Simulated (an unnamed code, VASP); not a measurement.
# BaTiO3: VASP beside the unnamed code

```xyz
5
Lattice="2.8430 1.6414 2.3326 -2.8430 1.6414 2.3326 0.0000 -3.2828 2.3326" Properties=species:S:1:pos:R:3 pbc="T T T"
Ba    0.0000    0.0000   -0.0227
Ti    0.0000    0.0000    3.3893
O     0.0000    1.6167    2.4215
O    -1.4001   -0.8084    2.4215
O     1.4001   -0.8084    2.4215
```

Alike in both runs: functional BLYP; dispersion D3(BJ); k mesh 6 × 6 × 6; no spin polarisation.

The unnamed code relaxed the structure, and its values are those at the end. VASP's run is a single point on that final structure, the one shown.

|  | VASP | unnamed code |
| --- | --- | --- |
| version | VASP 6.6.1 | unnamed code |
| potentials or method | VASP PAW PBE potentials, release 64 (Ba_sv, Ti_sv, O_h), cutoff 1340 eV | plane waves, PAW |
| occupations | gaussian, width 0.01 eV | fixed |
| valence electrons in the cell | 40 | 40 |

|  | VASP | unnamed code | unnamed code less VASP |
| --- | --- | --- | --- |
| pressure (GPa) | 1.8 | 0.0 | -1.81 |
| rms of the force components (eV/Å) | 0.042 | 0.001 | -0.0413 |

VASP's potentials were made for PBE, not for BLYP.

Neither program's run includes spin-orbit coupling.
